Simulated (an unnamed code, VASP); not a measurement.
# AlGaAs2 in VASP and in the unnamed code

File POSCAR:

```
AlGaAs2
1.0
    4.0155116268      0.0000000000      0.0000000000
    0.0000000000      4.0155116268      0.0000000000
    0.0000000000      0.0000000000      5.6623033967
Al As Ga
1 2 1
Direct
    0.0000000000      0.0000000000      0.0000000000
    0.0000000000      0.5000000000      0.2492713590
    0.5000000000      0.0000000000      0.7507286410
    0.5000000000      0.5000000000      0.5000000000
```

File INCAR.step1:

```
SYSTEM = AlGaAs2
PREC = Accurate
ENCUT = 520
ISMEAR = 0
SIGMA = 0.01
LREAL = .FALSE.
LASPH = .TRUE.
NELM = 60
NBANDS = 21
GGA = PE
ALGO = Normal
EDIFF = 1E-4
LWAVE = .TRUE.
LCHARG = .FALSE.
```

INCAR.step2

```
SYSTEM = AlGaAs2
PREC = Accurate
ENCUT = 520
EDIFF = 1E-6
ISMEAR = 0
SIGMA = 0.01
LREAL = .FALSE.
LASPH = .TRUE.
NELM = 60
ALGO = Normal
ISIF = 2
LWAVE = .FALSE.
LCHARG = .FALSE.
METAGGA = R2SCAN
LMIXTAU = .TRUE.
NBANDS = 21
ISTART = 1
```

Contents of KPOINTS:

```
regular mesh
0
G
  6 6 4
  0 0 0
```

Input for the unnamed code:

```yaml
crystal:
  lattice:
    - [4.0155116268, 0.0, 0.0]
    - [0.0, 4.0155116268, 0.0]
    - [0.0, 0.0, 5.6623033967]
  atoms:
    - { symbol: Al, position: [0.0, 0.0, 0.0] }
    - { symbol: As, position: [0.0, 0.5, 0.249271359] }
    - { symbol: Ga, position: [0.5, 0.5, 0.5] }
    - { symbol: As, position: [0.5, 0.0, 0.750728641] }
kpoints:
  mp_grid: { grid: [6, 6, 4] }
  band_path:
    path:
      - [0.0, 0.0, 0.0]
      - [0.0, 0.5, 0.0]
      - [0.5, 0.5, 0.0]
      - [0.0, 0.0, 0.5]
      - [0.0, 0.5, 0.5]
      - [0.5, 0.5, 0.5]
    npoints: 1
hamiltonian:
  xc: r2scan
scf:
  occupations: { method: fixed }
  n_extra_bands: 5
output:
  forces: true
  stress: true
  eigenvalues: true
```

Alike in both runs: task single point; functional r2SCAN; k mesh 6 × 6 × 4; no spin polarisation.

|  | VASP | unnamed code |
| --- | --- | --- |
| version | VASP 6.6.1 | unnamed code |
| potentials or method | VASP PAW PBE potentials, release 64 (Al, As, Ga_d) | plane waves, PAW |
| plane-wave cutoff (eV) | 520 | 500 |
| occupations | gaussian, width 0.01 eV | fixed |
| valence electrons in the cell | 26 | 46 |

```csv
,VASP,unnamed code,unnamed code less VASP
gap on the k mesh at the Fermi level (eV),1.46,1.47,+0.012
pressure (GPa),0.0,0.0,0.00
rms of the force components (eV/Å),0.006,0.002,-0.0039
```

VASP's potentials were made for PBE, not for r2SCAN. VASP's potentials hold 26 valence electrons a cell and the unnamed code's 46, so a difference there can come from the potentials and not from the codes.

Cost of the runs:

- unnamed code: 19 s of wall time on 2 threads of an Arm Neoverse N1, started by `dft run input.yaml --threads 2 --pin off --max-ram 2764MiB --backend cpu --events-out ev --progress --plain --runs-dir out`.

Each time is that of a single run on a shared host, so it is rough. A run may also have computed things that aren't shown. The unnamed code was a development build. These times show the scale of the cost.
